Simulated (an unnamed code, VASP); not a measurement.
## BeS in VASP and in the unnamed code

```
Be S
1.0
     0.00012    2.43981    2.43941
     2.43967    2.43883    0.00108
    -2.43603    4.87292   -2.43290
Be S
2 2
Direct
  0.12518 0.12497 0.62489
  0.62474 0.62520 0.12505
  0.99985 0.00009 0.00007
  0.50022 0.49974 0.49998
```

Change from the starting cell: cell x2, atoms moved at random (sigma 0.05 Å) and cell strained at random (1.5 %), then relaxed without symmetry.

Alike in both runs: functional PBE; k mesh 6 × 6 × 6; occupations gaussian, width 0.1 eV; no spin polarisation.

The unnamed code relaxed the structure, and its values are those at the end. VASP's run is a single point on that final structure, the one shown.

|  | VASP | unnamed code |
| --- | --- | --- |
| version | VASP 6.6.1 | unnamed code |
| potentials or method | VASP PAW PBE potentials, release 64 (Be, S), cutoff 520 eV | scalar-relativistic, plane waves, PAW |
| valence electrons in the cell | 16 | 16 |

|  | VASP | unnamed code | unnamed code less VASP |
| --- | --- | --- | --- |
| gap on the k mesh at the Fermi level (eV) | 3.14 | 3.14 | -0.001 |
| least direct gap on the mesh (eV) | 4.15 | 4.15 | -0.001 |
| pressure (GPa) | 0.0 | 0.0 | -0.02 |
| rms of the force components (eV/Å) | 0.005 | 0.005 | 0.0000 |

Cost of the runs:

|  | VASP | unnamed code |
| --- | --- | --- |
| wall time | not given | 39 s |
| run on | 1 core | 1 thread |
| processor | AMD EPYC 7R13 | Arm Neoverse V1 |
| launch command | `mpirun -np 1 vasp_std > vasp.out` | `dft run input.yaml --threads 1 --pin off --max-ram 2560MiB --backend cpu --events-out ev --progress --plain --runs-dir out` |

Each run was timed once on a shared host, so it is rough. The unnamed code's time covers its whole relaxation, of 4 steps. The unnamed code was a development build.
